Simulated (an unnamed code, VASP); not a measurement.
Sc3Cu2 in VASP and in the unnamed code

```
Sc Cu
1.0
     4.29066    0.00000    0.00000
    -2.14533    3.71582    0.00000
     0.00000    0.00000    5.26879
Sc Cu
3 2
Direct
  0.00000 0.00000 0.00000
  0.33333 0.66667 0.64493
  0.66667 0.33333 0.35507
  0.33333 0.66667 0.15687
  0.66667 0.33333 0.84313
```

Change from the starting cell: species swapped into the Al3Pd2 type (P-3m1, No. 164).

Alike in both runs: task relaxation of cell and atoms; functional PBE; k mesh 6 × 6 × 4; occupations gaussian, width 0.1 eV; no spin polarisation.

|  | VASP | unnamed code |
| --- | --- | --- |
| version | VASP 6.6.1 | unnamed code |
| potentials or method | VASP PAW PBE potentials, release 64 (Sc_sv, Cu), cutoff 600 eV | scalar-relativistic, plane waves, PAW |
| valence electrons in the cell | 55 | 71 |

|  | VASP | unnamed code | unnamed code less VASP |
| --- | --- | --- | --- |
| gap on the k mesh at the Fermi level, each at its own relaxed structure (eV) | none | none | - |
| relaxed volume (Å³/atom) | 20.00 | 19.87 | -0.131 |
| relaxed cell length with the largest relative difference (Å) | 4.534 | 4.523 | -0.0118 |

A gap of «none» marks a metal or a gap that the smearing closes. VASP's potentials hold 55 valence electrons a cell and the unnamed code's 71, so a difference there can come from the potentials and not from the codes.

Noted on VASP's run: the volume moved by over 15 %.

Time and hardware:

- unnamed code: 52 s of wall time on 1 thread of an Intel Xeon at 2.7 GHz, started by `dft run input.yaml --threads 1 --pin off --max-ram 2560MiB --backend cpu --events-out ev --progress --plain --runs-dir out`.

Each run was timed once on a host shared with other jobs, which can slow it. The unnamed code's time covers its whole relaxation, of 6 steps. The unnamed code was a development build. These times show the scale of the cost.
